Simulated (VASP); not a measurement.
A run of VASP 6.6.1 is set up as follows.

The input POSCAR:

```
KH17O9
1.0
    7.1738770000      0.0000000000      0.0000000000
    0.0000000000      7.1738770000      0.0000000000
    0.0000000000      0.0000000000      7.1738770000
O H K
9 17 1
Direct
    0.9563726838      0.5005940303      0.6404486723
    0.4661914332      0.1549789605      0.3019984870
    0.9645551492      1.0106111382      0.3296822625
    0.2111131819      0.9349198488      0.0466832649
    0.2132459199      0.3980971517      0.8974226907
    0.5213220132      0.5137947026      0.4215015117
    0.7440188896      0.2179713982      0.0242686068
    0.7233327251      0.8271538528      0.6301613479
    0.6974332010      0.2139707720      0.5790174546
    0.9340834809      0.6317922652      0.6656651626
    0.8345278292      0.4415882793      0.6254219302
    0.5673501232      0.1650432535      0.3998117057
    0.4231184895      0.0293286322      0.3066403285
    0.8708122540      1.0683483979      0.2513564144
    0.9031239315      0.9241028247      0.4164554257
    0.2537679417      1.0567089455      0.0194455522
    0.1328152128      0.9566932915      0.1563310885
    0.2613091917      0.5171680529      0.8770153154
    0.0788973661      0.4103917589      0.8616958445
    0.5657192059      0.5107558995      0.2944014791
    0.5923575216      0.4203584756      0.4904461005
    0.7167811770      0.2334581426     -0.1058144710
    0.6230243423      0.1852275973      0.0780609983
    0.6754785453      0.9513265979      0.6151764241
    0.6531196451      0.7538322723      0.5484621495
    0.8183162326      0.1932985469      0.5350384457
    0.1993482743      0.3170809870      0.4932061144
```

INCAR.step1

```
SYSTEM = KH17O9
  ALGO = Normal
  EDIFF = 1E-5
  ENCUT = 580
  GGA = PE
  GGA_COMPAT = .FALSE.
  ISMEAR = -1
  LASPH = .TRUE.
  LCHARG = .FALSE.
  LREAL = .FALSE.
  LWAVE = .TRUE.
  NBANDS = 59
  NELM = 120
  PREC = Accurate
  SIGMA = 0.05
```

The input INCAR.step2:

```
SYSTEM = KH17O9
  ALGO = Normal
  EDIFF = 1E-6
  ENCUT = 580
  GGA_COMPAT = .FALSE.
  ISIF = 2
  ISMEAR = -1
  ISTART = 1
  IVDW = 12
  LASPH = .TRUE.
  LCHARG = .TRUE.
  LELF = .TRUE.
  LMIXTAU = .TRUE.
  LREAL = .FALSE.
  LVHAR = .TRUE.
  LWAVE = .FALSE.
  METAGGA = R2SCAN
  NBANDS = 59
  NELM = 120
  PREC = Accurate
  SIGMA = 0.05
  VDW_A1 = 0.49484001
  VDW_A2 = 5.73083694
  VDW_S6 = 1.0
  VDW_S8 = 0.78981345
```

File KPOINTS:

```
k-points
0
G
  1 1 1
  0 0 0
```

Potentials or basis: VASP PAW PBE potentials, release 64 (O, H, K_sv).

Command:

```sh
$ cat potpaw_PBE.64/O/POTCAR potpaw_PBE.64/H/POTCAR potpaw_PBE.64/K_sv/POTCAR > POTCAR
$ cp INCAR.step1 INCAR
$ mpirun -np 1 vasp_gam > vasp.out
$ cp INCAR.step2 INCAR
$ mpirun -np 1 vasp_gam > vasp.out
```

Question: What does it give for the dispersion energy per atom?

Answer: -0.016 eV.

Question: Predict the largest force.

Answer: 2.541 eV/Å.

Forces on the atoms (eV/Å):
```
O   -0.413  0.751  0.250
O    0.331  0.077 -0.142
O    0.140 -0.096  0.611
O   -0.218 -0.760  0.567
O   -1.754 -1.838  0.011
O   -0.226  1.173  0.042
O   -0.403 -0.083  0.670
O    1.378  0.204  0.669
O   -1.785  0.694  0.540
H   -0.323 -0.078 -0.018
H   -0.254 -0.247  0.106
H   -0.037  0.169  0.325
H   -0.169 -0.753 -0.310
H   -0.156 -0.092 -0.272
H   -0.037  0.363 -0.323
H    0.446  1.019 -0.479
H   -0.145 -0.334 -0.268
H    0.717  1.760 -0.097
H    1.309  0.001  0.299
H   -0.020 -0.206  0.104
H    0.437 -0.741  0.022
H    0.166 -0.122 -0.759
H    0.227  0.148  0.197
H   -0.014  1.281  0.308
H   -1.201 -1.488 -1.131
H    1.494 -0.467 -0.608
K    0.512 -0.333 -0.315
```

Caveat: the k points lie up to 0.88 Å⁻¹ apart, too coarse for converged energies, forces and pressures; the PAW data sets were made with another functional, which shifts forces and pressure a little.

The r2SCAN+D3(BJ) single point behind this (27 atoms in its input) needed 4.3 min of wall time on one MPI rank of Intel Xeon 8481C. The host was shared with other jobs, which can slow a run.
